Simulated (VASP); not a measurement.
Set up this calculation in VASP 6.6.1, as the native input.

* Task: single point
* Functional: PBEsol
* Potentials or basis: VASP PAW PBE potentials, release 64 (Ir_sv_GW)
* Cutoff: 560 eV
* k mesh: 6 × 6 × 4
* Occupations: gaussian, width 0.1 eV
* Spin: no spin polarisation
* Dipole correction: no
* Further INCAR settings: ALGO = Normal; EDIFF = 1e-06; NBANDS = 24

The structure of Ir lies in POSCAR:

```
Ir
1.0
    2.7188841513      0.0000000000      0.0000000000
   -1.3594420757      2.3546227450      0.0000000000
    0.0000000000      0.0000000000      4.4077117271
Ir
2
Direct
    0.3333333333      0.6666666667      0.2500000000
    0.6666666667      0.3333333333      0.7500000000
```

This isn't the form of Ir at room conditions, which is fcc.

These files were run (other wordings do the same):

INCAR

```
SYSTEM = Ir
ALGO = Normal
EDIFF = 1E-6
ENCUT = 560
GGA = PS
GGA_COMPAT = .FALSE.
ISIF = 2
ISMEAR = 0
LASPH = .TRUE.
LCHARG = .TRUE.
LELF = .TRUE.
LREAL = .FALSE.
LVHAR = .TRUE.
LWAVE = .FALSE.
NBANDS = 24
NELM = 120
PREC = Accurate
SIGMA = 0.1
```

KPOINTS

```
k-points
0
G
  6 6 4
  0 0 0
```

Potentials or basis: VASP PAW PBE potentials, release 64 (Ir_sv_GW).

Launch:

```sh
$ cat potpaw_PBE.64/Ir_sv_GW/POTCAR > POTCAR
$ mpirun -np 1 vasp_std > vasp.out
```

It gave:

* Pressure: -1.8 GPa
* Band gap on the k mesh: zero (bands 17 and 18 overlap by 3.37 eV)

Caveat: the k points lie up to 0.44 Å⁻¹ apart, too coarse for converged energies and pressures of a metal; the PAW data sets were made with another functional, which shifts forces and pressure a little; spin-orbit coupling is left out, which moves the levels of the heavy elements.

Run time: 15 s on 1 thread of AMD EPYC 7R13 Processor (Zen 3), on a shared host, peak memory 0.13 GiB.
